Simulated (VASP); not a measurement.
# LuN3 (Pm-3m) in VASP: single point with PBEsol

Aim: the single point of LuN3 with PBEsol.

All numbers are computed with VASP 6.6.1; they aren't measurements. Logs are shortened: lines on timing, memory, paths and dates and some standing lists are left out, and cuts for length are marked.

### 1 The cell of the first run

The structure is cubic, space group Pm-3m (No. 221). Conventional cell: a = 3.558 Å, b = 3.558 Å, c = 3.558 Å, α = 90.00°, β = 90.00°, γ = 90.00°. Within 3.3 Å of Lu (site symmetry m-3m) lie 12 N at 2.52 Å. Within 3.3 Å of N (site symmetry 4/mmm) lie 4 Lu at 2.52 Å and 8 N at 2.52 Å.

### 2 Single point, PBEsol

Input file POSCAR:

```
LuN3
1.0
    3.5583640000      0.0000000000      0.0000000000
    0.0000000000      3.5583640000      0.0000000000
    0.0000000000      0.0000000000      3.5583640000
Lu N
1 3
Direct
    0.0000000000      0.0000000000      0.0000000000
    0.0000000000      0.5000000000      0.5000000000
    0.5000000000      0.0000000000      0.5000000000
    0.5000000000      0.5000000000      0.0000000000
```

Input file INCAR.step1:

```
PREC     = Accurate       # precision mode
ENCUT    = 520            # plane-wave cutoff, eV
EDIFF    = 1E-6           # SCF threshold, eV
ISMEAR   = -5             # smearing method
SIGMA    = 0.1            # smearing width, eV
LREAL    = F              # projectors in reciprocal space
LASPH    = T              # aspherical terms in the spheres
NELM     = 120            # most SCF steps
ALGO     = Normal         # electronic algorithm
ISIF     = 2              # what is computed and relaxed
LWAVE    = F              # write WAVECAR
LCHARG   = T              # write CHGCAR
GGA      = PS             # functional
NBANDS   = 28             # bands
GGA_COMPAT= F            
NEDOS    = 2001           # points of the DOS
LORBIT   = 11             # projections on sites
```

Input file KPOINTS.step1:

```
regular mesh
0
Gamma
  7 7 7
```

Input file INCAR.step2:

```
PREC     = Accurate       # precision mode
ENCUT    = 520            # plane-wave cutoff, eV
EDIFF    = 1E-6           # SCF threshold, eV
ISMEAR   = -5             # smearing method
SIGMA    = 0.1            # smearing width, eV
LREAL    = F              # projectors in reciprocal space
LASPH    = T              # aspherical terms in the spheres
NELM     = 120            # most SCF steps
ALGO     = Normal         # electronic algorithm
ISIF     = 2              # what is computed and relaxed
LWAVE    = F              # write WAVECAR
LCHARG   = F              # write CHGCAR
GGA      = PS             # functional
LORBIT   = 11             # projections on sites
NEDOS    = 1001           # points of the DOS
ICHARG   = 11             # starting density
GGA_COMPAT= F
```

Input file KPOINTS.step2:

```
regular mesh
0
Gamma
  11 11 11
```

Potentials or basis: VASP PAW PBE potentials, release 64 (Lu, N).

Run with:

```sh
$ cat potpaw_PBE.64/Lu/POTCAR potpaw_PBE.64/N/POTCAR > POTCAR
$ cp INCAR.step1 INCAR
$ cp KPOINTS.step1 KPOINTS
$ mpirun -np 1 vasp_std > vasp.out
$ cp INCAR.step2 INCAR
$ cp KPOINTS.step2 KPOINTS
$ mpirun -np 1 vasp_std > vasp.out
```

OUTCAR:

```text
PREC = Accurate
   ENCUT = 520
   EDIFF = 1E-6
   ISMEAR = -5
   LREAL = F
   LASPH = T
   NELM = 120
   ISIF = 2
   GGA = PS
   LORBIT = 11
   ICHARG = 11

 ion  position               nearest neighbor table
   1  0.000  0.000  0.000-   2 2.52   3 2.52   4 2.52   2 2.52   3 2.52   2 2.52   4 2.52   2 2.52
                             3 2.52   4 2.52   3 2.52   4 2.52
   2  0.000  0.500  0.500-   1 2.52   1 2.52   1 2.52   1 2.52
   3  0.500  0.000  0.500-   1 2.52   1 2.52   1 2.52   1 2.52
   4  0.500  0.500  0.000-   1 2.52   1 2.52   1 2.52   1 2.52

  LATTYP: Found a simple cubic cell.
 ALAT       =     3.5583640000

  Lattice vectors:

 A1 = (   3.5583640000,   0.0000000000,   0.0000000000)
 A2 = (   0.0000000000,   3.5583640000,   0.0000000000)
 A3 = (   0.0000000000,   0.0000000000,   3.5583640000)

Analysis of symmetry for initial positions (statically):
=====================================================================
 Subroutine PRICEL returns:
 Original cell was already a primitive cell.

 Routine SETGRP: Setting up the symmetry group for a
 simple cubic supercell.

 Subroutine GETGRP returns: Found 48 space group operations
 (whereof 48 operations were pure point group operations)
 out of a pool of 48 trial point group operations.

The static configuration has the point symmetry O_h .

Analysis of symmetry for dynamics (positions and initial velocities):
=====================================================================
 Subroutine PRICEL returns:
 Original cell was already a primitive cell.

 Routine SETGRP: Setting up the symmetry group for a
 simple cubic supercell.

 Subroutine GETGRP returns: Found 48 space group operations
 (whereof 48 operations were pure point group operations)
 out of a pool of 48 trial point group operations.

The dynamic configuration has the point symmetry O_h .

 Subroutine INISYM returns: Found 48 space group operations
 (whereof 48 operations are pure point group operations),
 and found     1 'primitive' translations

----------------------------------------------------------------------------------------

                                     Primitive cell

  volume of cell :      45.0558

  direct lattice vectors                    reciprocal lattice vectors
     3.558364000  0.000000000  0.000000000     0.281028023  0.000000000  0.000000000
[... 102 lines left out ...]
   PSTRESS=    0.0 pullay stress
   NELECT =      40.0000    total number of electrons
   NUPDOWN=      -1.0000    fix difference up-down
   EMIN   =  10.00;   EMAX   =-10.00  energy-range for DOS
   EFERMI =   0.00;   METHOD = LEGACY
   ISMEAR =    -5;   SIGMA  =   0.10  broadening in eV -4-tet -1-fermi 0-gaus
   EFERMI_NEDOS =   21; number of points for ismear=-14 and -15
   IALGO  =     38    algorithm
   IMIX   =      4    mixing-type and parameters
     AMIX     =   0.40;   BMIX     =  1.00
     AMIX_MAG =   1.60;   BMIX_MAG =  1.00
  volume/ion in A,a.u.               =      11.26        76.01
  Fermi-wavevector in a.u.,A,eV,Ry     =   1.573419  2.973331 33.683237  2.475648
  Thomas-Fermi vector in A             =   2.674706
   LORBIT       =     11    0 simple, 1 ext, 2 COOP (PROOUT), +10 PAW based schemes
   GGA     = PS    functional components
   LHFCALC =     F    Hartree Fock is set to
   AEXX    =    0.0000 exact exchange contribution
   IVDW    =     0    specifies the selected vdW correction
   LEPSILON=     F    determine dielectric tensor
   LRPA    =     F    only Hartree local field effects (RPA)
 non-spin polarized calculation
 Fermi weights with tetrahedron method with Bloechl corrections
  energy-cutoff  :      520.00
  volume of cell :       45.06
 maximum number of plane-waves:      1234
 NGX is ok and might be reduce to    28

 number of electron      40.0000013 magnetization

 Free energy of the ion-electron system (eV)
  ---------------------------------------------------
  ext. energy  EPLUGINS =         0.00000000
  ---------------------------------------------------
  free energy    TOTEN  =       -26.59758399 eV

  energy without entropy =      -26.59758399  energy(sigma->0) =      -26.59758399

 E-fermi :   2.9923     XC(G=0): -12.3838

 val. band max:        3.0119741497   @ k =   0.1818   0.1818   0.0909
 cond. band min:       2.9119816596   @ k =   0.3636   0.3636   0.0000
 fundamental gap:     -0.0999924901
 Fermi energy:         2.9922570180

 k-point     1 :       0.0000    0.0000    0.0000
  band No.  band energies     occupation
      1     -51.5482      2.00000
      2     -22.1642      2.00000
      3     -22.1642      2.00000
      4     -22.1642      2.00000
      5     -12.8242      2.00000
      6      -8.4105      2.00000
[... 637 lines left out ...]
     23       4.4580      0.00000
     24       8.3970      0.00000

 [... further k-points ...]

------------------------ aborting loop because EDIFF is reached ----------------------------------------

  FORCE on cell =-STRESS in cart. coord.  units (eV):
  Direction    XX          YY          ZZ          XY          YZ          ZX
  --------------------------------------------------------------------------------------
  -------------------------------------------------------------------------------------
  Total       -5.9178360     -5.9178360     -5.9178360      0.0000000      0.0000000     -0.0000000
  in kB     -210.4371393   -210.4371393   -210.4371393      0.0000000      0.0000000     -0.0000000
  external PRESSURE =    -210.4371393 kB  Pullay stress =       0.0000000 kB

 VOLUME and BASIS-vectors are now :
 -----------------------------------------------------------------------------
  energy-cutoff  :      520.00
  volume of cell :       45.06
      direct lattice vectors                 reciprocal lattice vectors
     3.558364000  0.000000000  0.000000000     0.281028023  0.000000000  0.000000000
     0.000000000  3.558364000  0.000000000     0.000000000  0.281028023  0.000000000
     0.000000000  0.000000000  3.558364000     0.000000000  0.000000000  0.281028023

 POSITION                                       TOTAL-FORCE (eV/Angst)
 -----------------------------------------------------------------------------------
      0.00000      0.00000      0.00000         0.000000      0.000000      0.000000
      0.00000      1.77918      1.77918         0.000000      0.000000      0.000000
      1.77918      0.00000      1.77918         0.000000      0.000000      0.000000
      1.77918      1.77918      0.00000         0.000000      0.000000      0.000000
 -----------------------------------------------------------------------------------
    total drift:                               -0.000000      0.000000      0.000000

  FREE ENERGIE OF THE ION-ELECTRON SYSTEM (eV)
  ---------------------------------------------------
  free  energy   TOTEN  =       -26.5975839899 eV

  energy  without entropy=      -26.5975839899  energy(sigma->0) =      -26.59758399

 total charge

# of ion       s       p       d       f       tot
--------------------------------------------------
    1        2.190   6.102   0.846  14.070  23.209
    2        1.348   2.038   0.000   0.000   3.386
    3        1.348   2.038   0.000   0.000   3.386
    4        1.348   2.038   0.000   0.000   3.386
--------------------------------------------------
tot          6.236  12.215   0.846  14.070  33.367
```

OUTCAR.step1:

```text
PREC = Accurate
   ENCUT = 520
   EDIFF = 1E-6
   ISMEAR = -5
   LREAL = F
   LASPH = T
   NELM = 120
   ISIF = 2
   GGA = PS
   LORBIT = 11

[... 848 lines left out ...]
  ---------------------------------------------------
  free  energy   TOTEN  =       -26.6054269939 eV

  energy  without entropy=      -26.6054269939  energy(sigma->0) =      -26.60542699

 total charge

# of ion       s       p       d       f       tot
--------------------------------------------------
    1        2.190   6.102   0.847  14.069  23.209
    2        1.349   2.037   0.000   0.000   3.386
    3        1.349   2.037   0.000   0.000   3.386
    4        1.349   2.037   0.000   0.000   3.386
--------------------------------------------------
tot          6.236  12.214   0.847  14.069  33.366
```

It took 70 s on 1 thread of Intel Xeon 8481C, shared host; peak memory 0.2 GiB.

Results:

- Valence electrons inside the program's atomic spheres: Lu 23.21; N 3.39

Caveat: the PAW data sets were made with another functional, which shifts forces and pressure a little; spin-orbit coupling is left out, which moves the levels of the heavy elements; tetrahedron occupations give inexact forces and stress in metals.
